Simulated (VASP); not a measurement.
System: WS2, a slab with vacuum.

```
CELL_PARAMETERS angstrom
3.05310 0.00000 0.00000
-1.52655 2.64406 0.00000
0.00000 0.00000 30.83257
ATOMIC_POSITIONS crystal
W 0.33333 0.66667 0.29190
S 0.66667 0.33333 0.34395
S 0.66667 0.33333 0.23985
```

This cell differs from its parent crystal: strain -4.0%.

Base run:

```yaml
Program: VASP 6.6.1
Functional: r2SCAN
Potentials_or_basis: VASP PAW PBE potentials, release 64 (W_sv, S)
Cutoff: 520 eV
k_mesh: 12 × 12 × 1
Occupations: gaussian, width 0.01 eV
Spin: no spin polarisation
```

Its results: band gap on the k mesh 2.00 eV (least direct gap 2.59 eV); largest force 0.028 eV/Å.

Q: The run is repeated on the same cell with these changes: functional from r2SCAN to PBE; occupations from gaussian, width 0.01 eV to fermi-dirac, width 0.02 eV. What comes out?

A: Band gap on the k mesh 1.83 eV (least direct gap 2.44 eV); largest force 0.337 eV/Å.

Caveats: spin-orbit coupling is left out, which moves the levels of the heavy elements; the PAW data sets were made with another functional, which shifts forces and pressure a little (at least some runs).

A k mesh can miss the band edges.

Wall times with 3 atoms in the input: PBE single point, 4.8 min; r2SCAN single point, 16 min. They ran on one MPI rank of AMD EPYC 7R13. Launch command: `mpirun -np 1 vasp_std > vasp.out`. This isn't a like-for-like benchmark. The hosts were shared, so the times are rough.
